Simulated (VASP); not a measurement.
# Ti2C (P4/mmm) in VASP: single point with PBE

Aim: the single point of Ti2C with PBE.

All numbers are computed with VASP 6.6.1; they aren't measurements. Logs are shortened: lines on timing, memory, paths and dates and some standing lists are left out, and cuts for length are marked.

### Step 1. The cell of the first run

Symmetry: P4/mmm, No. 123, tetragonal system. The conventional cell has a = 3.061 Å, b = 3.061 Å, c = 4.190 Å, α = 90.00°, β = 90.00°, γ = 90.00°. Within 2.8 Å of Ti (site symmetry 4/mmm) lie 2 C at 2.09 Å. Ti (site symmetry 4/mmm) has 4 C at 2.16 Å and 12 Ti at 3.01 to 3.06 Å within 3.1 Å. Within 2.8 Å of C (site symmetry 4/mmm) lie 6 Ti at 2.09 to 2.16 Å.

### Step 2. Single point, PBE, collinear spin (atoms taken out)

File INCAR:

```
SYSTEM = Ti2C
ALGO = Normal ; EDIFF = 1E-6
ENCUT = 600 ; GGA = PE
GGA_COMPAT = .FALSE. ; ISIF = 2
ISMEAR = 0 ; ISPIN = 2
LASPH = .TRUE. ; LCHARG = .FALSE.
LMAXMIX = 4 ; LORBIT = 11
LREAL = .FALSE. ; LWAVE = .FALSE.
MAGMOM = 1 1 0 ; NBANDS = 25
NELM = 200 ; PREC = Accurate
SIGMA = 0.1
```

File KPOINTS:

```
k-points
0
G
  6 6 4
  0 0 0
```

File POSCAR:

```
Ti2C
1.0
    3.0605341952      0.0000000000      0.0000000000
    0.0000000000      3.0605341952      0.0000000000
    0.0000000000      0.0000000000      4.1896459359
Ti C
2 1
Direct
    0.0000000000      0.0000000000      0.0000000000
    0.5000000000      0.5000000000      0.5000000000
    0.0000000000      0.0000000000      0.5000000000
```

Potentials or basis: VASP PAW PBE potentials, release 64 (Ti_sv, C).

Command:

```
$ cat potpaw_PBE.64/Ti_sv/POTCAR potpaw_PBE.64/C/POTCAR > POTCAR
$ mpirun -np 1 vasp_std > vasp.out
```

OUTCAR:

```text
SYSTEM = Ti2C
   EDIFF = 1E-6
   ENCUT = 600
   GGA = PE
   ISIF = 2
   ISMEAR = 0
   ISPIN = 2
   LASPH = .TRUE.
   LORBIT = 11
   LREAL = .FALSE.
   NELM = 200
   PREC = Accurate

 ion  position               nearest neighbor table
   1  0.000  0.000  0.000-   3 2.09   3 2.09
   2  0.500  0.500  0.500-   3 2.16   3 2.16   3 2.16   3 2.16
   3  0.000  0.000  0.500-   1 2.09   1 2.09   2 2.16   2 2.16   2 2.16   2 2.16

  LATTYP: Found a simple tetragonal cell.
 ALAT       =     3.0605341952
 C/A-ratio  =     1.3689263601

  Lattice vectors:

 A1 = (   3.0605341952,   0.0000000000,   0.0000000000)
 A2 = (   0.0000000000,   3.0605341952,   0.0000000000)
 A3 = (   0.0000000000,   0.0000000000,   4.1896459359)

Analysis of symmetry for initial positions (statically):
=====================================================================
 Subroutine PRICEL returns:
 Original cell was already a primitive cell.

 Routine SETGRP: Setting up the symmetry group for a
 simple tetragonal supercell.

 Subroutine GETGRP returns: Found 16 space group operations
 (whereof 16 operations were pure point group operations)
 out of a pool of 16 trial point group operations.

The static configuration has the point symmetry D_4h.

Analysis of symmetry for dynamics (positions and initial velocities):
=====================================================================
 Subroutine PRICEL returns:
 Original cell was already a primitive cell.

 Routine SETGRP: Setting up the symmetry group for a
 simple tetragonal supercell.

 Subroutine GETGRP returns: Found 16 space group operations
 (whereof 16 operations were pure point group operations)
 out of a pool of 16 trial point group operations.

The dynamic configuration has the point symmetry D_4h.

Analysis of structural, dynamic, and magnetic symmetry:
=====================================================================
 Subroutine PRICEL returns:
 Original cell was already a primitive cell.

 Routine SETGRP: Setting up the symmetry group for a
 simple tetragonal supercell.

 Subroutine GETGRP returns: Found 16 space group operations
 (whereof 16 operations were pure point group operations)
 out of a pool of 16 trial point group operations.

The overall configuration has the point symmetry D_4h.

 Subroutine INISYM returns: Found 16 space group operations
 (whereof 16 operations are pure point group operations),
 and found     1 'primitive' translations

----------------------------------------------------------------------------------------

                                     Primitive cell

  volume of cell :      39.2439

  direct lattice vectors                    reciprocal lattice vectors
     3.060534195  0.000000000  0.000000000     0.326740345  0.000000000  0.000000000
     0.000000000  3.060534195  0.000000000     0.000000000  0.326740345  0.000000000
     0.000000000  0.000000000  4.189645936     0.000000000  0.000000000  0.238683654

  length of vectors
     3.060534195  3.060534195  4.189645936     0.326740345  0.326740345  0.238683654

  position of ions in fractional coordinates (direct lattice)
     0.000000000  0.000000000  0.000000000
     0.500000000  0.500000000  0.500000000
     0.000000000  0.000000000  0.500000000

  ion indices of the primitive-cell ions
   primitive index   ion index
                 1           1
                 2           2
                 3           3

----------------------------------------------------------------------------------------

 KPOINTS: k-points

Automatic generation of k-mesh.
 Grid dimensions read from file:
 generate k-points for:    6    6    4

 Generating k-lattice:

  Cartesian coordinates                     Fractional coordinates (reciprocal lattice)
     0.054456724  0.000000000  0.000000000     0.166666667  0.000000000  0.000000000
     0.000000000  0.054456724  0.000000000     0.000000000  0.166666667  0.000000000
     0.000000000  0.000000000  0.059670913     0.000000000  0.000000000  0.250000000

  Length of vectors
     0.054456724  0.054456724  0.059670913

  Shift w.r.t. Gamma in fractional coordinates (k-lattice)
     0.000000000  0.000000000  0.000000000

 Subroutine IBZKPT returns following result:
 ===========================================

 Found     30 irreducible k-points:

 Following reciprocal coordinates:
            Coordinates               Weight
  0.000000  0.000000  0.000000      1.000000
  0.166667  0.000000  0.000000      4.000000
  0.333333  0.000000  0.000000      4.000000
  0.500000  0.000000  0.000000      2.000000
  0.166667  0.166667  0.000000      4.000000
  0.333333  0.166667  0.000000      8.000000
[... 16 lines left out ...]
  0.333333  0.000000  0.500000      4.000000
  0.500000  0.000000  0.500000      2.000000
 [... further k-points ...]
   k-points           NKPTS =     30   k-points in BZ     NKDIM =     30   number of bands    NBANDS=     25
   number of dos      NEDOS =    301   number of ions     NIONS =      3
   total plane-waves  NPLWV =  20736
   dimension x,y,z NGX =    24 NGY =   24 NGZ =   36
   dimension x,y,z NGXF=    48 NGYF=   48 NGZF=   72
   ions per type =               2   1
   NGX,Y,Z   is equivalent  to a cutoff of  13.04, 13.04, 14.28 a.u.
   NGXF,Y,Z  is equivalent  to a cutoff of  26.07, 26.07, 28.57 a.u.
 SYSTEM =  Ti2C
   PREC   = accura    normal or accurate (medium, high low for compatibility)
   ISTART =      0    job   : 0-new  1-cont  2-samecut
   ICHARG =      2    charge: 1-file 2-atom 10-const
   ISPIN  =      2    spin polarized calculation?
   LNONCOLLINEAR =      F non collinear calculations
   LSORBIT =      F    spin-orbit coupling
   LASPH  =      T    aspherical Exc in radial PAW
   ENCUT  =  600.0 eV  44.10 Ry    6.64 a.u.   6.11  6.11  8.37*2*pi/ulx,y,z
   NELM   =    200;   NELMIN=  2; NELMDL= -5     # of ELM steps
   EDIFF  = 0.1E-05   stopping-criterion for ELM
   LREAL  =      F    real-space projection
   EDIFFG = 0.1E-04   stopping-criterion for IOM
   NSW    =      0    number of steps for IOM
   IBRION =     -1    ionic relax: 0-MD 1-quasi-New 2-CG
   NFREE  =      0    steps in history (QN), initial steepest desc. (CG)
   ISIF   =      2    stress and relaxation
   ISYM   =      2    0-nonsym 1-usesym 2-fastsym
   POTIM  = 0.5000    time-step for ionic-motion
   TEBEG  =    0.0;   TEEND  =   0.0 temperature during run
   PSTRESS=    0.0 pullay stress
   NELECT =      28.0000    total number of electrons
   NUPDOWN=      -1.0000    fix difference up-down
   EMIN   =  10.00;   EMAX   =-10.00  energy-range for DOS
   EFERMI =   0.00;   METHOD = LEGACY
   ISMEAR =     0;   SIGMA  =   0.10  broadening in eV -4-tet -1-fermi 0-gaus
   EFERMI_NEDOS =   21; number of points for ismear=-14 and -15
   IALGO  =     38    algorithm
   IMIX   =      4    mixing-type and parameters
     AMIX     =   0.40;   BMIX     =  1.00
     AMIX_MAG =   1.60;   BMIX_MAG =  1.00
  volume/ion in A,a.u.               =      13.08        88.28
  Fermi-wavevector in a.u.,A,eV,Ry     =   1.462863  2.764410 29.116024  2.139967
  Thomas-Fermi vector in A             =   2.579026
   LORBIT       =     11    0 simple, 1 ext, 2 COOP (PROOUT), +10 PAW based schemes
   GGA     = PE    functional components
   LHFCALC =     F    Hartree Fock is set to
   AEXX    =    0.0000 exact exchange contribution
   IVDW    =     0    specifies the selected vdW correction
   LEPSILON=     F    determine dielectric tensor
   LRPA    =     F    only Hartree local field effects (RPA)
 spin polarized calculation
 Gauss-broadening in eV      SIGMA  =   0.10
  energy-cutoff  :      600.00
  volume of cell :       39.24
 maximum number of plane-waves:      1344
   NGX = 13   NGY = 13   NGZ = 17

 number of electron      28.0000012 magnetization       0.0026578

 Free energy of the ion-electron system (eV)
  ---------------------------------------------------
  ext. energy  EPLUGINS =         0.00000000
  ---------------------------------------------------
  free energy    TOTEN  =       -26.42862150 eV

  energy without entropy =      -26.41478232  energy(sigma->0) =      -26.42170191

 E-fermi :   8.3372     XC(G=0): -11.9081

 val. band max:        8.3026709314   @ k =   0.3333   0.0000   0.2500
 cond. band min:       8.3979866950   @ k =   0.3333   0.0000   0.0000
 fundamental gap:      0.0953157636
 Fermi energy:         8.3371647322

 spin component 1

 k-point     1 :       0.0000    0.0000    0.0000
  band No.  band energies     occupation
      1     -48.2816      1.00000
      2     -48.1624      1.00000
      3     -24.7148      1.00000
      4     -24.4712      1.00000
      5     -24.4712      1.00000
      6     -24.2789      1.00000
[... 17 lines left out ...]
     24      17.1841      0.00000
     25      20.9009      0.00000
[... 621 lines left out ...]
      3     -24.8098      1.00000
      4     -24.7412      1.00000
      5     -24.3493      1.00000
      6     -24.3453      1.00000
[... 17 lines left out ...]
     24      17.3363      0.00000
     25      19.8903      0.00000

 [... further k-points ...]

 spin component 2

 k-point     1 :       0.0000    0.0000    0.0000
  band No.  band energies     occupation
      1     -48.2811      1.00000
      2     -48.1614      1.00000
      3     -24.7142      1.00000
      4     -24.4704      1.00000
      5     -24.4704      1.00000
      6     -24.2781      1.00000
[... 17 lines left out ...]
     24      17.1851      0.00000
     25      20.9585      0.00000
[... 621 lines left out ...]
      3     -24.8095      1.00000
      4     -24.7402      1.00000
      5     -24.3476      1.00000
      6     -24.3454      1.00000
[... 17 lines left out ...]
     24      17.3371      0.00000
     25      19.8918      0.00000

 [... further k-points ...]

------------------------ aborting loop because EDIFF is reached ----------------------------------------

  FORCE on cell =-STRESS in cart. coord.  units (eV):
  Direction    XX          YY          ZZ          XY          YZ          ZX
  --------------------------------------------------------------------------------------
  -------------------------------------------------------------------------------------
  Total        0.0119752      0.0119752      0.0103131      0.0000000      0.0000000      0.0000000
  in kB        0.4889001      0.4889001      0.4210454      0.0000000      0.0000000      0.0000000
  external PRESSURE =       0.4662819 kB  Pullay stress =       0.0000000 kB

 VOLUME and BASIS-vectors are now :
 -----------------------------------------------------------------------------
  energy-cutoff  :      600.00
  volume of cell :       39.24
      direct lattice vectors                 reciprocal lattice vectors
     3.060534195  0.000000000  0.000000000     0.326740345  0.000000000  0.000000000
     0.000000000  3.060534195  0.000000000     0.000000000  0.326740345  0.000000000
     0.000000000  0.000000000  4.189645936     0.000000000  0.000000000  0.238683654

 POSITION                                       TOTAL-FORCE (eV/Angst)
 -----------------------------------------------------------------------------------
      0.00000      0.00000      0.00000         0.000000      0.000000      0.000000
      1.53027      1.53027      2.09482         0.000000      0.000000      0.000000
      0.00000      0.00000      2.09482         0.000000      0.000000      0.000000
 -----------------------------------------------------------------------------------
    total drift:                                0.000000      0.000000     -0.000000

  FREE ENERGIE OF THE ION-ELECTRON SYSTEM (eV)
  ---------------------------------------------------
  free  energy   TOTEN  =       -26.4286214963 eV

  energy  without entropy=      -26.4147823203  energy(sigma->0) =      -26.42170191

 total charge

# of ion       s       p       d       tot
------------------------------------------
    1        2.213   6.182   1.881  10.276
    2        2.199   6.208   1.910  10.317
    3        0.898   1.515   0.000   2.413
--------------------------------------------------
tot          5.309  13.905   3.791  23.006

 magnetization (x)

# of ion       s       p       d       tot
------------------------------------------
    1        0.000   0.000   0.001   0.001
    2       -0.000   0.000  -0.000  -0.000
    3       -0.000  -0.000   0.000  -0.000
--------------------------------------------------
tot          0.000   0.000   0.001   0.001
```

Wall time 72 s (1 thread of Intel Xeon 8481C, shared host); peak memory 0.2 GiB.

Results:

```
Free energy                                           : -26.4286 eV
Pressure                                              : 0.0 GPa
Band gap on the k mesh                                : zero (filled and empty bands overlap)
Net moment                                            : 0.00 μB per cell
Valence electrons inside the program's atomic spheres : Ti 10.28, 10.32; C 2.41
```

Levels at points of the mesh, in eV from the Fermi level:
Spin up:
| k point | band 12 | band 13 | band 14 | band 15 | band 16 | band 17 |
| --- | --- | --- | --- | --- | --- | --- |
| (0.00, 0.00, 0.00) | -1.54 | 0.57 | 0.57 | 0.76 | 0.76 | 1.01 |
| (0.50, 0.00, 0.00) | -2.49 | -0.63 | -0.48 | -0.18 | 1.67 | 2.16 |
| (0.50, 0.50, 0.00) | -2.00 | -1.46 | -1.46 | 0.07 | 2.88 | 3.12 |
| (0.00, 0.00, 0.50) | -0.64 | -0.62 | -0.62 | -0.19 | 1.29 | 1.81 |
| (0.50, 0.00, 0.50) | -3.08 | -0.64 | 0.43 | 0.48 | 0.78 | 2.95 |
| (0.50, 0.50, 0.50) | -2.98 | -1.01 | -0.42 | -0.42 | 2.09 | 3.22 |
Spin down:
```
           k point  band 12  band 13  band 14  band 15  band 16  band 17
(0.00, 0.00, 0.00)    -1.54     0.57     0.57     0.76     0.76     1.01
(0.50, 0.00, 0.00)    -2.49    -0.63    -0.48    -0.18     1.68     2.16
(0.50, 0.50, 0.00)    -2.00    -1.46    -1.46     0.07     2.88     3.12
(0.00, 0.00, 0.50)    -0.64    -0.62    -0.62    -0.18     1.29     1.81
(0.50, 0.00, 0.50)    -3.08    -0.64     0.43     0.48     0.78     2.96
(0.50, 0.50, 0.50)    -2.98    -1.01    -0.42    -0.42     2.09     3.23
```

Caveat: the k points lie up to 0.37 Å⁻¹ apart, too coarse for converged energies and pressures of a metal; the cell differs from its parent crystal (atoms taken out).

The gap in the log of VASP goes by the Fermi energy; the results here count the filled bands.